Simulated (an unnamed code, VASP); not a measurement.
Two plane-wave programs on Si

```
Si
1.0
     0.00000   -2.70080   -2.70080
     0.00000    2.70080   -2.70080
     5.40160    0.00000    0.00000
Si
4
Cartesian
  0.0000 -0.0355 -2.7193
  2.7008 0.0355 0.0185
  1.3504 1.3689 -1.3149
  4.0512 -1.3689 -1.3859
```

Change from the starting cell: mode 4 frozen in at +0.000 Å and mode 9 at -0.040 Å (largest displacements).

Alike in both runs: task single point; functional LDA; k mesh 10 × 10 × 6; occupations gaussian, width 0.05 eV; no spin polarisation.

```csv
,VASP,unnamed code
version,VASP 6.6.1,unnamed code
potentials or method,"VASP PAW LDA potentials, release 64 (Si), cutoff 520 eV","scalar-relativistic, plane waves, PAW"
valence electrons in the cell,16,16
```

The unnamed code gave:

- gap on the k mesh at the Fermi level (eV): 0.41
- least direct gap on the mesh (eV): 0.51
- pressure (GPa): 0.4
- traceless stress, the component that is largest in VASP (GPa): 0.21
- rms of the force components (eV/Å): 0.511

Question: Estimate VASP's values.

Answer: gap on the k mesh at the Fermi level (eV): 0.40; least direct gap on the mesh (eV): 0.51; pressure (GPa): 0.4; traceless stress, the component that is largest in VASP (GPa): 0.21; rms of the force components (eV/Å): 0.512.

LDA's correlation is that of Perdew and Zunger in VASP and of Perdew and Wang (1992) in the unnamed code. Atom by atom the forces differ by 0.001 eV/Å (rms over components).

Cost of the runs:

- unnamed code: 30 s of wall time on 1 thread of an Arm Neoverse N1, started by `dft run input.yaml --threads 1 --pin off --max-ram 2048MiB --backend cpu --events-out ev --progress --plain --runs-dir out`.

Each time is that of a single run on a shared host, so it is rough. A time includes anything else that the run computed. The unnamed code was a development build.
